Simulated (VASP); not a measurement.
**EuAs3Pt2: single point with PBE**

The system is EuAs3Pt2.

```
Eu As Pt
1.0
     6.02486    0.00000    0.00000
    -3.01243    5.21769    0.00000
     0.00000    0.00000    3.98899
Eu As Pt
1 3 2
Direct
  0.00000 0.00000 0.00000
  0.50000 0.00000 0.50000
  0.00000 0.50000 0.50000
  0.50000 0.50000 0.50000
  0.66667 0.33333 0.00000
  0.33333 0.66667 0.00000
```

```yaml
Program: VASP 6.6.1
Task: single point
Functional: PBE
Potentials_or_basis: VASP PAW PBE potentials, release 64 (Eu, As, Pt)
Cutoff: 520 eV
k_mesh: 3 × 3 × 4
Occupations: gaussian, width 0.1 eV
Spin: collinear spin, ferromagnetic start
Starting_moments: "[7.0, 0.0, 0.0, 0.0, 0.0, 0.0] μB"
```

The pressure is -0.5 GPa, the net moment is 6.94 μB per cell and the site moments are Eu +6.58; As -0.01; Pt -0.02 μB. The valence electrons inside the program's atomic spheres are Eu 14.69; As 2.67; Pt 9.32.

Stress tensor (GPa, compression positive):
```
-1.31  0.00  0.00
 0.00 -1.31  0.00
 0.00  0.00  1.27
```

Levels at points of the mesh, in eV from the Fermi level:
Spin up:
```csv
k point,band 25,band 26,band 27,band 28,band 29,band 30,band 31,band 32,band 33,band 34
"(0.00, 0.00, 0.00)",-0.32,-0.30,-0.30,-0.25,-0.19,1.39,1.95,2.01,2.01,3.09
"(0.00, 0.00, 0.50)",-0.38,-0.33,-0.32,-0.32,-0.28,-0.28,0.05,2.31,2.33,3.95
```
Spin down:
| k point | band 19 | band 20 | band 21 | band 22 | band 23 | band 24 | band 25 | band 26 |
| --- | --- | --- | --- | --- | --- | --- | --- | --- |
| (0.00, 0.00, 0.00) | -2.07 | -2.07 | -1.68 | -0.35 | 1.65 | 1.76 | 2.55 | 2.55 |
| (0.00, 0.00, 0.50) | -1.73 | -1.55 | -1.55 | -1.35 | -1.35 | -0.72 | 2.29 | 2.84 |

Run time: 3.3 min on 1 thread of Intel Xeon 6975P-C, with other jobs on the host, peak memory 0.35 GiB.

Caveat: the k points lie up to 0.40 Å⁻¹ apart; spin-orbit coupling is left out, which moves the levels of the heavy elements; a cell with one magnetic atom can't hold antiferromagnetic order, which such compounds often take; without U or exact exchange the f levels are misplaced, which can close gaps and shift moments and volumes. The state reached can hang on the start; a lower one may exist.
